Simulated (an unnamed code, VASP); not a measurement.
**P: VASP beside the unnamed code**

```
P
1.0
     3.21669    0.00000    0.00000
     0.00000   34.14546    0.00000
     0.00000    0.00000    4.53753
P
4
Direct
  0.50000 0.97026 0.90785
  0.50000 0.02974 0.09215
  0.00000 0.02974 0.40785
  0.00000 0.97026 0.59215
```

Alike in both runs: task single point; functional r2SCAN; k mesh 8 × 1 × 6; occupations fermi-dirac, width 0.05 eV; no spin polarisation.

```csv
,VASP,unnamed code
version,VASP 6.6.1,unnamed code
potentials or method,"VASP PAW PBE potentials, release 64 (P)",unnamed-code PAW
plane-wave cutoff (eV),520,500
valence electrons in the cell,20,20
```

```csv
,VASP,unnamed code,unnamed code less VASP
gap on the k mesh at the Fermi level (eV),1.09,1.05,-0.034
least direct gap on the mesh (eV),1.09,1.06,-0.028
rms of the force components (eV/Å),0.332,0.398,+0.0660
```

VASP's potentials were made for PBE, not for r2SCAN. Atom by atom the forces differ by 0.068 eV/Å (rms over components).

How long it took:

- unnamed code: 25 s of wall time on 2 threads of an Arm Neoverse N1, started by `dft run input.yaml --threads 2 --pin off --max-ram 5632MiB --backend cpu --events-out ev --progress --plain --runs-dir out`.

Each run was timed once on a shared host, so it is rough. A time includes anything else that the run computed. The unnamed code was a development build.
